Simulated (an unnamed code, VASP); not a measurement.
## HgBr in VASP and in the unnamed code

```
Hg Br
1.0
    13.89000    0.00000    0.00000
     0.00000    9.00000    0.00000
     0.00000    0.00000   13.47000
Hg Br
2 2
Direct
  0.49989 0.50000 0.66516
  0.49989 0.50000 0.33408
  0.67580 0.50000 0.66605
  0.32397 0.50000 0.66605
```

Alike in both runs: task single point; functional PBE; k mesh 1 × 1 × 1; occupations gaussian, width 0.01 eV; non-collinear spin, spin-orbit coupling.

```csv
,VASP,unnamed code
version,VASP 6.6.1,unnamed code
potentials or method,"VASP PAW PBE potentials, release 64 (Hg_sv_GW, Br)","plane waves, PAW"
plane-wave cutoff (eV),410,420
valence electrons in the cell,54,54
```

```tsv
	VASP	unnamed code	unnamed code less VASP
rms of the force components (eV/Å)	0.147	0.179	+0.0316
```

Atom by atom the forces differ by 0.032 eV/Å (rms over components). The unnamed code's warnings: structure snapped to symmetry, xc potential rough in thin density.

Time and hardware:

- unnamed code: 20 s of wall time on 2 threads of an Arm Neoverse V1, started by `dft run input.yaml --threads 2 --pin off --max-ram 5120MiB --backend cpu --events-out ev --progress --plain --runs-dir out`.

Each time is that of a single run on a shared host, so it is rough. A run may also have computed things that aren't shown. The unnamed code was a development build.
